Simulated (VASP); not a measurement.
# CoSi (P2_13) in VASP: relaxation of the atoms with PBE

Aim: the relaxation of the atoms of CoSi with PBE.

Program: VASP 6.6.1. These are calculated values, not measurements. Logs are shortened: lines on timing, memory, paths and dates and some standing lists are left out, and cuts for length are marked.

## 1. The cell of the first run

It takes space group P2_13 (No. 198, cubic). Conventional cell: a = 4.371 Å, b = 4.371 Å, c = 4.371 Å, α = 90.00°, β = 90.00°, γ = 90.00°. Co (site symmetry 3) has 7 Si at 2.29 to 2.39 Å and 6 Co at 2.69 Å within 3.0 Å. Si (site symmetry 3) has 7 Co at 2.29 to 2.39 Å and 6 Si at 2.70 Å within 3.0 Å.

## 2. Relaxation of the atoms, PBE (10.44 Å³/atom)

Input file INCAR:

```
PREC = Accurate
ENCUT = 520
EDIFF = 1E-7
ISMEAR = 0
SIGMA = 0.05
LREAL = F
LASPH = T
NELM = 80
ALGO = Normal
ISIF = 2
LWAVE = F
LCHARG = F
GGA = PE
IBRION = 2
NSW = 60
EDIFFG = -0.01
```

Input file KPOINTS:

```
Automatic mesh
0
Gamma
  8 8 8
```

Input file POSCAR:

```
CoSi
1.0
    4.3709034673      0.0000000000      0.0000000000
    0.0000000000      4.3709034673      0.0000000000
    0.0000000000      0.0000000000      4.3709034673
Co Si
4 4
Direct
    0.1457755797      0.1457755797      0.1457755797
    0.3542244203      0.8542244203      0.6457755797
    0.6457755797      0.3542244203      0.8542244203
    0.8542244203      0.6457755797      0.3542244203
    0.8434249732      0.8434249732      0.8434249732
    0.6565750268      0.1565750268      0.3434249732
    0.3434249732      0.6565750268      0.1565750268
    0.1565750268      0.3434249732      0.6565750268
```

Potentials or basis: VASP PAW PBE potentials, release 64 (Co, Si).

Started as:

```bash
cat potpaw_PBE.64/Co/POTCAR potpaw_PBE.64/Si/POTCAR > POTCAR
mpirun -np 1 vasp_std > vasp.out
```

OUTCAR:

```text
PREC = Accurate
   ENCUT = 520
   EDIFF = 1E-7
   ISMEAR = 0
   LREAL = F
   LASPH = T
   NELM = 80
   ISIF = 2
   GGA = PE
   IBRION = 2
   NSW = 60
   EDIFFG = -0.01

 ion  position               nearest neighbor table
   1  0.146  0.146  0.146-   5 2.29   6 2.31   7 2.31   8 2.31   7 2.39   8 2.39   6 2.39   3 2.69
                             4 2.69   2 2.69   2 2.69   4 2.69   3 2.69
   2  0.354  0.854  0.646-   6 2.29   5 2.31   7 2.31   8 2.31   7 2.39   8 2.39   5 2.39   1 2.69
                             1 2.69   3 2.69   3 2.69   4 2.69   4 2.69
   3  0.646  0.354  0.854-   7 2.29   6 2.31   5 2.31   8 2.31   8 2.39   6 2.39   5 2.39   1 2.69
                             4 2.69   2 2.69   2 2.69   4 2.69   1 2.69
   4  0.854  0.646  0.354-   8 2.29   6 2.31   7 2.31   5 2.31   6 2.39   5 2.39   7 2.39   1 2.69
                             3 2.69   2 2.69   1 2.69   2 2.69   3 2.69
   5  0.843  0.843  0.843-   1 2.29   2 2.31   3 2.31   4 2.31   3 2.39   4 2.39   2 2.39   6 2.70
                             7 2.70   8 2.70   6 2.70   8 2.70   7 2.70
   6  0.657  0.157  0.343-   2 2.29   1 2.31   3 2.31   4 2.31   3 2.39   4 2.39   1 2.39   8 2.70
                             5 2.70   5 2.70   7 2.70   7 2.70   8 2.70
   7  0.343  0.657  0.157-   3 2.29   2 2.31   1 2.31   4 2.31   4 2.39   2 2.39   1 2.39   8 2.70
                             5 2.70   8 2.70   6 2.70   6 2.70   5 2.70
   8  0.157  0.343  0.657-   4 2.29   2 2.31   3 2.31   1 2.31   2 2.39   1 2.39   3 2.39   7 2.70
                             5 2.70   7 2.70   5 2.70   6 2.70   6 2.70

  LATTYP: Found a simple cubic cell.
 ALAT       =     4.3709034673

  Lattice vectors:

 A1 = (   4.3709034673,   0.0000000000,   0.0000000000)
 A2 = (   0.0000000000,   4.3709034673,   0.0000000000)
 A3 = (   0.0000000000,   0.0000000000,   4.3709034673)

Analysis of symmetry for initial positions (statically):
=====================================================================
 Subroutine PRICEL returns:
 Original cell was already a primitive cell.

 Routine SETGRP: Setting up the symmetry group for a
 simple cubic supercell.

 Subroutine GETGRP returns: Found 12 space group operations
 (whereof  3 operations were pure point group operations)
 out of a pool of 48 trial point group operations.

The static configuration has the point symmetry C_3 .
 The point group associated with its full space group is T   .

Analysis of symmetry for dynamics (positions and initial velocities):
=====================================================================
 Subroutine PRICEL returns:
 Original cell was already a primitive cell.

 Routine SETGRP: Setting up the symmetry group for a
 simple cubic supercell.

 Subroutine GETGRP returns: Found 12 space group operations
 (whereof  3 operations were pure point group operations)
 out of a pool of 48 trial point group operations.

The dynamic configuration has the point symmetry C_3 .
 The point group associated with its full space group is T   .

 Subroutine INISYM returns: Found 12 space group operations
 (whereof  3 operations are pure point group operations),
 and found     1 'primitive' translations

----------------------------------------------------------------------------------------

                                     Primitive cell

  volume of cell :      83.5052

  direct lattice vectors                    reciprocal lattice vectors
     4.370903467  0.000000000  0.000000000     0.228785652  0.000000000  0.000000000
     0.000000000  4.370903467  0.000000000     0.000000000  0.228785652  0.000000000
     0.000000000  0.000000000  4.370903467     0.000000000  0.000000000  0.228785652

  length of vectors
     4.370903467  4.370903467  4.370903467     0.228785652  0.228785652  0.228785652

  position of ions in fractional coordinates (direct lattice)
     0.145775580  0.145775580  0.145775580
     0.354224420  0.854224420  0.645775580
     0.645775580  0.354224420  0.854224420
     0.854224420  0.645775580  0.354224420
     0.843424973  0.843424973  0.843424973
     0.656575027  0.156575027  0.343424973
     0.343424973  0.656575027  0.156575027
     0.156575027  0.343424973  0.656575027

  ion indices of the primitive-cell ions
   primitive index   ion index
                 1           1
                 2           2
                 3           3
                 4           4
                 5           5
                 6           6
                 7           7
                 8           8

----------------------------------------------------------------------------------------

 KPOINTS: Automatic mesh

Automatic generation of k-mesh.
 Grid dimensions read from file:
 generate k-points for:    8    8    8

 Generating k-lattice:

  Cartesian coordinates                     Fractional coordinates (reciprocal lattice)
     0.028598207  0.000000000  0.000000000     0.125000000  0.000000000  0.000000000
     0.000000000  0.028598207  0.000000000     0.000000000  0.125000000  0.000000000
     0.000000000  0.000000000  0.028598207     0.000000000  0.000000000  0.125000000

  Length of vectors
     0.028598207  0.028598207  0.028598207

  Shift w.r.t. Gamma in fractional coordinates (k-lattice)
     0.000000000  0.000000000  0.000000000

 Subroutine IBZKPT returns following result:
 ===========================================

 Found     45 irreducible k-points:

 Following reciprocal coordinates:
            Coordinates               Weight
  0.000000  0.000000  0.000000      1.000000
  0.125000  0.000000  0.000000      6.000000
  0.250000  0.000000  0.000000      6.000000
  0.375000  0.000000  0.000000      6.000000
  0.500000  0.000000  0.000000      3.000000
  0.125000  0.125000  0.000000     12.000000
[... 16 lines left out ...]
  0.250000  0.125000  0.125000     24.000000
  0.375000  0.125000  0.125000     24.000000
 [... further k-points ...]
   k-points           NKPTS =     45   k-points in BZ     NKDIM =     45   number of bands    NBANDS=     31
   number of dos      NEDOS =    301   number of ions     NIONS =      8
   total plane-waves  NPLWV =  46656
   dimension x,y,z NGX =    36 NGY =   36 NGZ =   36
   dimension x,y,z NGXF=    72 NGYF=   72 NGZF=   72
   ions per type =               4   4
   NGX,Y,Z   is equivalent  to a cutoff of  13.69, 13.69, 13.69 a.u.
   NGXF,Y,Z  is equivalent  to a cutoff of  27.38, 27.38, 27.38 a.u.
 SYSTEM =  unknown system
   PREC   = accura    normal or accurate (medium, high low for compatibility)
   ISTART =      0    job   : 0-new  1-cont  2-samecut
   ICHARG =      2    charge: 1-file 2-atom 10-const
   ISPIN  =      1    spin polarized calculation?
   LNONCOLLINEAR =      F non collinear calculations
   LSORBIT =      F    spin-orbit coupling
   LASPH  =      T    aspherical Exc in radial PAW
   ENCUT  =  520.0 eV  38.22 Ry    6.18 a.u.   8.13  8.13  8.13*2*pi/ulx,y,z
   NELM   =     80;   NELMIN=  2; NELMDL= -5     # of ELM steps
   EDIFF  = 0.1E-06   stopping-criterion for ELM
   LREAL  =      F    real-space projection
   EDIFFG = -.1E-01   stopping-criterion for IOM
   NSW    =     60    number of steps for IOM
   IBRION =      2    ionic relax: 0-MD 1-quasi-New 2-CG
   NFREE  =      1    steps in history (QN), initial steepest desc. (CG)
   ISIF   =      2    stress and relaxation
   ISYM   =      2    0-nonsym 1-usesym 2-fastsym
   POTIM  = 0.5000    time-step for ionic-motion
   TEBEG  =    0.0;   TEEND  =   0.0 temperature during run
   PSTRESS=    0.0 pullay stress
   NELECT =      52.0000    total number of electrons
   NUPDOWN=      -1.0000    fix difference up-down
   EMIN   =  10.00;   EMAX   =-10.00  energy-range for DOS
   EFERMI =   0.00;   METHOD = LEGACY
   ISMEAR =     0;   SIGMA  =   0.05  broadening in eV -4-tet -1-fermi 0-gaus
   EFERMI_NEDOS =   21; number of points for ismear=-14 and -15
   IALGO  =     38    algorithm
   IMIX   =      4    mixing-type and parameters
     AMIX     =   0.40;   BMIX     =  1.00
     AMIX_MAG =   1.60;   BMIX_MAG =  1.00
  volume/ion in A,a.u.               =      10.44        70.44
  Fermi-wavevector in a.u.,A,eV,Ry     =   1.397992  2.641822 26.590982  1.954382
  Thomas-Fermi vector in A             =   2.521194
   LORBIT       =      0    0 simple, 1 ext, 2 COOP (PROOUT), +10 PAW based schemes
   GGA     = PE    functional components
   LHFCALC =     F    Hartree Fock is set to
   AEXX    =    0.0000 exact exchange contribution
   IVDW    =     0    specifies the selected vdW correction
   LEPSILON=     F    determine dielectric tensor
   LRPA    =     F    only Hartree local field effects (RPA)
 conjugate gradient relaxation of ions
 non-spin polarized calculation
 Gauss-broadening in eV      SIGMA  =   0.05
  energy-cutoff  :      520.00
  volume of cell :       83.51
 maximum number of plane-waves:      2301
 NGX is ok and might be reduce to    36

--------------------------------------- Ionic step        1  -------------------------------------------

 number of electron      51.9999982 magnetization

 Free energy of the ion-electron system (eV)
  ---------------------------------------------------
  ext. energy  EPLUGINS =         0.00000000
  ---------------------------------------------------
  free energy    TOTEN  =       -54.64814311 eV

  energy without entropy =      -54.64606668  energy(sigma->0) =      -54.64710489

------------------------ aborting loop because EDIFF is reached ----------------------------------------

  FORCE on cell =-STRESS in cart. coord.  units (eV):
  Direction    XX          YY          ZZ          XY          YZ          ZX
  --------------------------------------------------------------------------------------
  -------------------------------------------------------------------------------------
  Total        5.1162940      5.1162940      5.1162940      0.0000000     -0.0000000      0.0000000
  in kB       98.1640413     98.1640413     98.1640413      0.0000000     -0.0000000      0.0000000
  external PRESSURE =      98.1640413 kB  Pullay stress =       0.0000000 kB
[... 111 lines left out ...]
  energy  without entropy=      -54.6465969171  energy(sigma->0) =      -54.64763031

--------------------------------------- Ionic step        4  -------------------------------------------

 number of electron      51.9999982 magnetization

 Free energy of the ion-electron system (eV)
  ---------------------------------------------------
  ext. energy  EPLUGINS =         0.00000000
  ---------------------------------------------------
  free energy    TOTEN  =       -54.64866462 eV

  energy without entropy =      -54.64659739  energy(sigma->0) =      -54.64763101

 E-fermi :  12.7391     XC(G=0): -13.0755

 val. band max:       12.7229984755   @ k =   0.1250   0.1250   0.1250
 cond. band min:      12.7393738113   @ k =   0.0000   0.0000   0.0000
 fundamental gap:      0.0163753358
 Fermi energy:        12.7390946273

 k-point     1 :       0.0000    0.0000    0.0000
  band No.  band energies     occupation
      1      -1.2735      2.00000
      2       4.3661      2.00000
      3       4.3661      2.00000
      4       4.3661      2.00000
      5       7.0721      2.00000
      6       7.0721      2.00000
[... 805 lines left out ...]
     30      14.8578      0.00000
     31      15.7504      0.00000

 [... further k-points ...]

------------------------ aborting loop because EDIFF is reached ----------------------------------------

  FORCE on cell =-STRESS in cart. coord.  units (eV):
  Direction    XX          YY          ZZ          XY          YZ          ZX
  --------------------------------------------------------------------------------------
  -------------------------------------------------------------------------------------
  Total        5.0791822      5.0791822      5.0791822      0.0000000     -0.0000000      0.0000000
  in kB       97.4519938     97.4519938     97.4519938      0.0000000     -0.0000000      0.0000000
  external PRESSURE =      97.4519938 kB  Pullay stress =       0.0000000 kB
[... 23 lines left out ...]
  FREE ENERGIE OF THE ION-ELECTRON SYSTEM (eV)
  ---------------------------------------------------
  free  energy   TOTEN  =       -54.6486646200 eV

  energy  without entropy=      -54.6465973925  energy(sigma->0) =      -54.64763101

 reached required accuracy - stopping structural energy minimisation
```

Wall time 11 min (1 thread of AMD EPYC 7R13, shared host); peak memory 0.23 GiB.

What came out:

```yaml
Free_energy: -54.6487 eV
Energy_gained_by_relaxing: 0.1 meV/atom
Ionic_steps: 4
Pressure_after_relaxing: 9.7 GPa
Largest_force_after_relaxing: 0.010 eV/Å
Band_gap_on_the_k_mesh: zero (bands 26 and 27 overlap by 0.23 eV)
```

Forces on the atoms (eV/Å):
```
Co   0.004  0.004  0.004
Co  -0.004 -0.004  0.004
Co   0.004 -0.004 -0.004
Co  -0.004  0.004 -0.004
Si  -0.006 -0.006 -0.006
Si   0.006  0.006 -0.006
Si  -0.006  0.006  0.006
Si   0.006 -0.006  0.006
```

The path:
| step | energy change (eV) | largest force (eV/Å) | pressure (GPa) |
| --- | --- | --- | --- |
| 1 | 0.0000 | 0.0435 | 9.82 |
| 2 | -0.0004 | 0.0243 | 9.76 |
| 3 | -0.0005 | 0.0114 | 9.72 |
| 4 | -0.0005 | 0.0097 | 9.75 |

Final structure:
```cif
data_structure
_symmetry_space_group_name_H-M 'P 1'
_symmetry_Int_Tables_number 1
_cell_length_a 4.3709
_cell_length_b 4.3709
_cell_length_c 4.3709
_cell_angle_alpha 90.000
_cell_angle_beta 90.000
_cell_angle_gamma 90.000
_cell_volume 83.51
loop_
_atom_site_label
_atom_site_type_symbol
_atom_site_fract_x
_atom_site_fract_y
_atom_site_fract_z
_atom_site_occupancy
Co1 Co 0.14630 0.14630 0.14630 1
Co2 Co 0.35370 0.85370 0.64630 1
Co3 Co 0.64630 0.35370 0.85370 1
Co4 Co 0.85370 0.64630 0.35370 1
Si1 Si 0.84380 0.84380 0.84380 1
Si2 Si 0.65620 0.15620 0.34380 1
Si3 Si 0.34380 0.65620 0.15620 1
Si4 Si 0.15620 0.34380 0.65620 1
```

Spin polarisation is off, so any magnetic state and its effect on volume and gap are missing.
